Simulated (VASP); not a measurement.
# Si3C (Fm-3m) in VASP: notebook

Si3C is run at these levels: PBE; tasks: single point.

Program: VASP 6.6.1. These are calculated values, not measurements. Logs are shortened: lines on timing, memory, paths and dates and some standing lists are left out, and cuts for length are marked.

### Step 1. The cell of the first run

Symmetry: Fm-3m, No. 225, cubic system. The conventional cell has a = 5.740 Å, b = 5.740 Å, c = 5.740 Å, α = 90.00°, β = 90.00°, γ = 90.00°. Within 3.3 Å of Si (site symmetry -43m) lie 4 C at 2.49 Å and 10 Si at 2.49 to 2.87 Å. Within 3.3 Å of Si (site symmetry m-3m) lie 8 Si at 2.49 Å and 6 C at 2.87 Å. Within 3.3 Å of C (site symmetry m-3m) lie 14 Si at 2.49 to 2.87 Å.

The cell was generated, and may not be a known phase.

### Step 2. Single point, PBE

INCAR

```
ALGO = Normal ; EDIFF = 1E-6
ENCUT = 600 ; GGA = PE
GGA_COMPAT = F ; ISIF = 2
ISMEAR = 0 ; LASPH = T
LCHARG = F ; LREAL = F
LWAVE = F ; NBANDS = 16
NELM = 120 ; PREC = Accurate
SIGMA = 0.1
```

KPOINTS

```
k-points
0
Gamma
  6 6 6
```

POSCAR

```
Si3C
1.0
    0.0000000000      2.8699631000      2.8699631000
    2.8699631000      0.0000000000      2.8699631000
    2.8699631000      2.8699631000      0.0000000000
Si C
3 1
Direct
    0.7500000000      0.7500000000      0.7500000000
    0.2500000000      0.2500000000      0.2500000000
    0.5000000000      0.5000000000      0.5000000000
    0.0000000000      0.0000000000      0.0000000000
```

Potentials or basis: VASP PAW PBE potentials, release 64 (Si, C).

On the command line:

```
$ cat potpaw_PBE.64/Si/POTCAR potpaw_PBE.64/C/POTCAR > POTCAR
$ mpirun -np 1 vasp_std > vasp.out
```

OUTCAR:

```text
EDIFF = 1E-6
   ENCUT = 600
   GGA = PE
   ISIF = 2
   ISMEAR = 0
   LASPH = T
   LREAL = F
   NELM = 120
   PREC = Accurate

 ion  position               nearest neighbor table
   1  0.750  0.750  0.750-   3 2.49   4 2.49   3 2.49   3 2.49   3 2.49   4 2.49   4 2.49   4 2.49
                             2 2.87   2 2.87   2 2.87   2 2.87   2 2.87   2 2.87
   2  0.250  0.250  0.250-   3 2.49   4 2.49   4 2.49   4 2.49   4 2.49   3 2.49   3 2.49   3 2.49
                             1 2.87   1 2.87   1 2.87   1 2.87   1 2.87   1 2.87
   3  0.500  0.500  0.500-   1 2.49   2 2.49   2 2.49   2 2.49   2 2.49   1 2.49   1 2.49   1 2.49

   4  0.000  0.000  0.000-   1 2.49   2 2.49   1 2.49   1 2.49   1 2.49   2 2.49   2 2.49   2 2.49

  LATTYP: Found a face centered cubic cell.
 ALAT       =     5.7399262000

  Lattice vectors:

 A1 = (   0.0000000000,   2.8699631000,   2.8699631000)
 A2 = (   2.8699631000,   0.0000000000,   2.8699631000)
 A3 = (   2.8699631000,   2.8699631000,   0.0000000000)

Analysis of symmetry for initial positions (statically):
=====================================================================
 Subroutine PRICEL returns:
 Original cell was already a primitive cell.

 Routine SETGRP: Setting up the symmetry group for a
 face centered cubic supercell.

 Subroutine GETGRP returns: Found 48 space group operations
 (whereof 48 operations were pure point group operations)
 out of a pool of 48 trial point group operations.

The static configuration has the point symmetry O_h .

Analysis of symmetry for dynamics (positions and initial velocities):
=====================================================================
 Subroutine PRICEL returns:
 Original cell was already a primitive cell.

 Routine SETGRP: Setting up the symmetry group for a
 face centered cubic supercell.

 Subroutine GETGRP returns: Found 48 space group operations
 (whereof 48 operations were pure point group operations)
 out of a pool of 48 trial point group operations.

The dynamic configuration has the point symmetry O_h .

 Subroutine INISYM returns: Found 48 space group operations
 (whereof 48 operations are pure point group operations),
 and found     1 'primitive' translations

[... 87 lines left out ...]
   ENCUT  =  600.0 eV  44.10 Ry    6.64 a.u.   8.11  8.11  8.11*2*pi/ulx,y,z
   NELM   =    120;   NELMIN=  2; NELMDL= -5     # of ELM steps
   EDIFF  = 0.1E-05   stopping-criterion for ELM
   LREAL  =      F    real-space projection
   EDIFFG = 0.1E-04   stopping-criterion for IOM
   NSW    =      0    number of steps for IOM
   IBRION =     -1    ionic relax: 0-MD 1-quasi-New 2-CG
   NFREE  =      0    steps in history (QN), initial steepest desc. (CG)
   ISIF   =      2    stress and relaxation
   ISYM   =      2    0-nonsym 1-usesym 2-fastsym
   POTIM  = 0.5000    time-step for ionic-motion
   TEBEG  =    0.0;   TEEND  =   0.0 temperature during run
   PSTRESS=    0.0 pullay stress
   NELECT =      16.0000    total number of electrons
   NUPDOWN=      -1.0000    fix difference up-down
   EMIN   =  10.00;   EMAX   =-10.00  energy-range for DOS
   EFERMI =   0.00;   METHOD = LEGACY
   ISMEAR =     0;   SIGMA  =   0.10  broadening in eV -4-tet -1-fermi 0-gaus
   EFERMI_NEDOS =   21; number of points for ismear=-14 and -15
   IALGO  =     38    algorithm
   IMIX   =      4    mixing-type and parameters
     AMIX     =   0.40;   BMIX     =  1.00
     AMIX_MAG =   1.60;   BMIX_MAG =  1.00
  volume/ion in A,a.u.               =      11.82        79.76
  Fermi-wavevector in a.u.,A,eV,Ry     =   1.140850  2.155894 17.708507  1.301539
  Thomas-Fermi vector in A             =   2.277551
   LORBIT       =      0    0 simple, 1 ext, 2 COOP (PROOUT), +10 PAW based schemes
   GGA     = PE    functional components
   LHFCALC =     F    Hartree Fock is set to
   AEXX    =    0.0000 exact exchange contribution
   IVDW    =     0    specifies the selected vdW correction
   LEPSILON=     F    determine dielectric tensor
   LRPA    =     F    only Hartree local field effects (RPA)
 non-spin polarized calculation
 Gauss-broadening in eV      SIGMA  =   0.10
  energy-cutoff  :      600.00
  volume of cell :       47.28
 maximum number of plane-waves:      1596
   NGX = 17   NGY = 17   NGZ = 17

 number of electron      15.9999999 magnetization

 Free energy of the ion-electron system (eV)
  ---------------------------------------------------
  ext. energy  EPLUGINS =         0.00000000
  ---------------------------------------------------
  free energy    TOTEN  =       -19.72494110 eV

  energy without entropy =      -19.71149869  energy(sigma->0) =      -19.71821990

 E-fermi :  10.3981     XC(G=0): -11.6902

 val. band max:       10.3191120894   @ k =  -0.3333   0.1667   0.0000
 cond. band min:      10.4491216756   @ k =  -0.3333   0.1667   0.0000
 fundamental gap:      0.1300095862
 Fermi energy:        10.3980827374

 k-point     1 :       0.0000    0.0000    0.0000
  band No.  band energies     occupation
      1      -5.1951      2.00000
      2       4.3603      2.00000
      3       6.9723      2.00000
      4       6.9723      2.00000
      5       6.9723      2.00000
      6       7.9533      2.00000
[... 281 lines left out ...]
      3       0.7387      2.00000
      4       1.3175      2.00000
      5       5.8206      2.00000
      6       6.9261      2.00000
[... 8 lines left out ...]
     15      17.9012      0.00000
     16      18.6322      0.00000

------------------------ aborting loop because EDIFF is reached ----------------------------------------

  FORCE on cell =-STRESS in cart. coord.  units (eV):
  Direction    XX          YY          ZZ          XY          YZ          ZX
  --------------------------------------------------------------------------------------
  -------------------------------------------------------------------------------------
  Total        2.0290405      2.0290405      2.0290405     -0.0000000     -0.0000000      0.0000000
  in kB       68.7610299     68.7610299     68.7610299     -0.0000000     -0.0000000      0.0000000
  external PRESSURE =      68.7610299 kB  Pullay stress =       0.0000000 kB

 VOLUME and BASIS-vectors are now :
 -----------------------------------------------------------------------------
  energy-cutoff  :      600.00
  volume of cell :       47.28
      direct lattice vectors                 reciprocal lattice vectors
     0.000000000  2.869963100  2.869963100    -0.174218268  0.174218268  0.174218268
     2.869963100  0.000000000  2.869963100     0.174218268 -0.174218268  0.174218268
     2.869963100  2.869963100  0.000000000     0.174218268  0.174218268 -0.174218268

 POSITION                                       TOTAL-FORCE (eV/Angst)
 -----------------------------------------------------------------------------------
      4.30494      4.30494      4.30494        -0.000000     -0.000000     -0.000000
      1.43498      1.43498      1.43498        -0.000000      0.000000      0.000000
      2.86996      2.86996      2.86996         0.000000     -0.000000      0.000000
      0.00000      0.00000      0.00000         0.000000     -0.000000      0.000000
 -----------------------------------------------------------------------------------
    total drift:                                0.000000     -0.000000      0.000000

  FREE ENERGIE OF THE ION-ELECTRON SYSTEM (eV)
  ---------------------------------------------------
  free  energy   TOTEN  =       -19.7249411027 eV

  energy  without entropy=      -19.7114986942  energy(sigma->0) =      -19.71821990
```

Run time: 22 s. Hardware: 1 thread of Intel Xeon (Emerald Rapids), shared host; peak memory 0.17 GiB.

Results:

```yaml
Free_energy: -19.7249 eV
Pressure: 6.9 GPa
Band_gap_on_the_k_mesh: zero (bands 8 and 9 overlap by 3.58 eV)
```

Caveat: the cell stands under pressure.

### Step 3. Single point, PBE

This run uses another cell than the first one, of 12.48 Å³/atom.

INCAR

```
ALGO = Normal
EDIFF = 1E-6
ENCUT = 600
GGA = PE
GGA_COMPAT = False
ISIF = 2
ISMEAR = 0
LASPH = True
LCHARG = False
LREAL = False
LWAVE = False
NBANDS = 16
NELM = 120
PREC = Accurate
SIGMA = 0.1
```

KPOINTS is that of step 2.

POSCAR

```
Si3C
1.0
    0.0000000000      2.9226097032      2.9226097032
    2.9226097032      0.0000000000      2.9226097032
    2.9226097032      2.9226097032      0.0000000000
Si C
3 1
Direct
    0.7500000000      0.7500000000      0.7500000000
    0.2500000000      0.2500000000      0.2500000000
    0.5000000000      0.5000000000      0.5000000000
    0.0000000000      0.0000000000      0.0000000000
```

Potentials or basis: VASP PAW PBE potentials, release 64 (Si, C).

On the command line:

```
$ cat potpaw_PBE.64/Si/POTCAR potpaw_PBE.64/C/POTCAR > POTCAR
$ mpirun -np 1 vasp_std > vasp.out
```

OUTCAR:

```text
EDIFF = 1E-6
   ENCUT = 600
   GGA = PE
   ISIF = 2
   ISMEAR = 0
   LASPH = True
   LREAL = False
   NELM = 120
   PREC = Accurate

 ion  position               nearest neighbor table
   1  0.750  0.750  0.750-   3 2.53   4 2.53   3 2.53   3 2.53   3 2.53   4 2.53   4 2.53   4 2.53
                             2 2.92   2 2.92   2 2.92   2 2.92   2 2.92   2 2.92
   2  0.250  0.250  0.250-   3 2.53   4 2.53   4 2.53   4 2.53   4 2.53   3 2.53   3 2.53   3 2.53
                             1 2.92   1 2.92   1 2.92   1 2.92   1 2.92   1 2.92
   3  0.500  0.500  0.500-   1 2.53   2 2.53   2 2.53   2 2.53   2 2.53   1 2.53   1 2.53   1 2.53

   4  0.000  0.000  0.000-   1 2.53   2 2.53   1 2.53   1 2.53   1 2.53   2 2.53   2 2.53   2 2.53

  LATTYP: Found a face centered cubic cell.
 ALAT       =     5.8452194064

  Lattice vectors:

 A1 = (   0.0000000000,   2.9226097032,   2.9226097032)
 A2 = (   2.9226097032,   0.0000000000,   2.9226097032)
 A3 = (   2.9226097032,   2.9226097032,   0.0000000000)

Analysis of symmetry for initial positions (statically):
=====================================================================
 Subroutine PRICEL returns:
 Original cell was already a primitive cell.

 Routine SETGRP: Setting up the symmetry group for a
 face centered cubic supercell.

 Subroutine GETGRP returns: Found 48 space group operations
 (whereof 48 operations were pure point group operations)
 out of a pool of 48 trial point group operations.

The static configuration has the point symmetry O_h .

Analysis of symmetry for dynamics (positions and initial velocities):
=====================================================================
 Subroutine PRICEL returns:
 Original cell was already a primitive cell.

 Routine SETGRP: Setting up the symmetry group for a
 face centered cubic supercell.

 Subroutine GETGRP returns: Found 48 space group operations
[... 119 lines left out ...]
  volume/ion in A,a.u.               =      12.48        84.23
  Fermi-wavevector in a.u.,A,eV,Ry     =   1.120299  2.117058 17.076266  1.255070
  Thomas-Fermi vector in A             =   2.256945
   LORBIT       =      0    0 simple, 1 ext, 2 COOP (PROOUT), +10 PAW based schemes
   GGA     = PE    functional components
   LHFCALC =     F    Hartree Fock is set to
   AEXX    =    0.0000 exact exchange contribution
   IVDW    =     0    specifies the selected vdW correction
   LEPSILON=     F    determine dielectric tensor
   LRPA    =     F    only Hartree local field effects (RPA)
 non-spin polarized calculation
 Gauss-broadening in eV      SIGMA  =   0.10
  energy-cutoff  :      600.00
  volume of cell :       49.93
 maximum number of plane-waves:      1687
 NGX is ok and might be reduce to    36

 number of electron      15.9999999 magnetization

 Free energy of the ion-electron system (eV)
  ---------------------------------------------------
  ext. energy  EPLUGINS =         0.00000000
  ---------------------------------------------------
  free energy    TOTEN  =       -19.78201095 eV

  energy without entropy =      -19.76751685  energy(sigma->0) =      -19.77476390

 E-fermi :   9.6023     XC(G=0): -11.4606

 val. band max:        9.5167849389   @ k =  -0.3333   0.1667   0.0000
 cond. band min:       9.6119008281   @ k =   0.3333   0.0000   0.0000
 fundamental gap:      0.0951158893
 Fermi energy:         9.6023045130

 k-point     1 :       0.0000    0.0000    0.0000
  band No.  band energies     occupation
      1      -5.3919      2.00000
      2       3.5114      2.00000
      3       6.4932      2.00000
      4       6.4932      2.00000
      5       6.4932      2.00000
      6       7.3977      2.00000
[... 281 lines left out ...]
      3       0.3065      2.00000
      4       0.9045      2.00000
      5       5.2489      2.00000
      6       6.2915      2.00000
[... 8 lines left out ...]
     15      16.8626      0.00000
     16      17.5481      0.00000

------------------------ aborting loop because EDIFF is reached ----------------------------------------

  FORCE on cell =-STRESS in cart. coord.  units (eV):
  Direction    XX          YY          ZZ          XY          YZ          ZX
  --------------------------------------------------------------------------------------
  -------------------------------------------------------------------------------------
  Total        0.0967188      0.0967188      0.0967188      0.0000000      0.0000000      0.0000000
  in kB        3.1036938      3.1036938      3.1036938      0.0000000      0.0000000      0.0000000
  external PRESSURE =       3.1036938 kB  Pullay stress =       0.0000000 kB

 VOLUME and BASIS-vectors are now :
 -----------------------------------------------------------------------------
  energy-cutoff  :      600.00
  volume of cell :       49.93
      direct lattice vectors                 reciprocal lattice vectors
     0.000000000  2.922609703  2.922609703    -0.171079977  0.171079977  0.171079977
     2.922609703  0.000000000  2.922609703     0.171079977 -0.171079977  0.171079977
     2.922609703  2.922609703  0.000000000     0.171079977  0.171079977 -0.171079977

 POSITION                                       TOTAL-FORCE (eV/Angst)
 -----------------------------------------------------------------------------------
      4.38391      4.38391      4.38391        -0.000000     -0.000000      0.000000
      1.46130      1.46130      1.46130         0.000000     -0.000000     -0.000000
      2.92261      2.92261      2.92261         0.000000      0.000000     -0.000000
      0.00000      0.00000      0.00000         0.000000      0.000000     -0.000000
 -----------------------------------------------------------------------------------
    total drift:                               -0.000000      0.000000      0.000000

  FREE ENERGIE OF THE ION-ELECTRON SYSTEM (eV)
  ---------------------------------------------------
  free  energy   TOTEN  =       -19.7820109480 eV

  energy  without entropy=      -19.7675168527  energy(sigma->0) =      -19.77476390
```

Wall time 20 s (1 thread of Intel Xeon 8481C, shared host); peak memory 0.19 GiB.

What came out:

```yaml
Free_energy: -19.7820 eV
Pressure: 0.3 GPa
Band_gap_on_the_k_mesh: zero (bands 8 and 9 overlap by 3.85 eV)
```

The gap in the log of VASP goes by the Fermi energy; the results here count the filled bands.